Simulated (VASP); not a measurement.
Input of a VASP 6.6.1 run:

INCAR

```
PREC     = Accurate       # precision mode
ENCUT    = 600            # plane-wave cutoff, eV
EDIFF    = 1E-6           # SCF threshold, eV
ISMEAR   = -1             # smearing method
SIGMA    = 0.05           # smearing width, eV
LREAL    = False          # projectors in reciprocal space
LASPH    = True           # aspherical terms in the spheres
NELM     = 100            # most SCF steps
ALGO     = Normal         # electronic algorithm
ISIF     = 3              # what is computed and relaxed
LWAVE    = False          # write WAVECAR
LCHARG   = False          # write CHGCAR
GGA      = RP             # functional
IVDW     = 12             # dispersion correction
IBRION   = 2              # ionic algorithm
NSW      = 80             # ionic steps
EDIFFG   = -0.005         # ionic threshold
```

KPOINTS

```
Automatic mesh
0
Gamma
  10 10 6
```

File POSCAR:

```
Ti
1.0
    2.9500000000      0.0000000000      0.0000000000
   -1.4750000000      2.5547749412      0.0000000000
    0.0000000000      0.0000000000      4.6800000000
Ti
2
Direct
    0.6666666667      0.3333333333      0.7500000000
    0.3333333333      0.6666666667      0.2500000000
```

Potentials or basis: VASP PAW PBE potentials, release 64 (Ti_sv).

The run is started by

```sh
$ cat potpaw_PBE.64/Ti_sv/POTCAR > POTCAR
$ mpirun -np 1 vasp_std > vasp.out
```

Problem. Estimate the dispersion energy per atom.

Solution. -4.816 eV.

Problem. What does it give for the space group after relaxing (to 0.1 Å)?

Solution. P6_3/mmc (No. 194).

Problem. Estimate the relaxed volume.

Solution. 12.93 Å³/atom.

The path:
```csv
step,energy change (eV),largest force (eV/Å),pressure (GPa),volume (Å³)
1,0.0000,0.0000,-35.00,35.27
2,0.1078,0.0000,76.01,19.03
3,-1.2518,0.0000,-2.68,26.29
4,-1.2551,0.0000,-0.19,25.91
5,-1.2547,0.0000,0.95,25.75
6,-1.2563,0.0000,-1.00,26.00
7,-1.2565,0.0000,-0.52,25.95
8,-1.2568,0.0000,0.07,25.85
9,-1.2568,0.0000,0.12,25.86
10,-1.2568,0.0000,0.10,25.87
11,-1.2568,0.0000,-0.13,25.88
12,-1.2568,0.0000,-0.10,25.87
13,-1.2568,0.0000,-0.07,25.87
14,-1.2568,0.0000,-0.12,25.86
15,-1.2568,0.0000,0.05,25.85
16,-1.2568,0.0000,0.09,25.85
17,-1.2568,0.0000,0.05,25.85
18,-1.2568,0.0000,0.07,25.86
19,-1.2568,0.0000,0.03,25.87
```

Caveat: the volume moved by over 15 % at a fixed basis, so the end points are rough; the dispersion term is far too large for a dense solid, which distorts pressure and volume; the PAW data sets were made with another functional, which shifts forces and pressure a little.

Time and hardware: the RPBE+D3(BJ) cell relaxation behind this (2 atoms in its input) needed 4.1 min (wall time) on one MPI rank of Intel Xeon Platinum 8259CL (Skylake/Cascade Lake). The host was shared with other jobs.
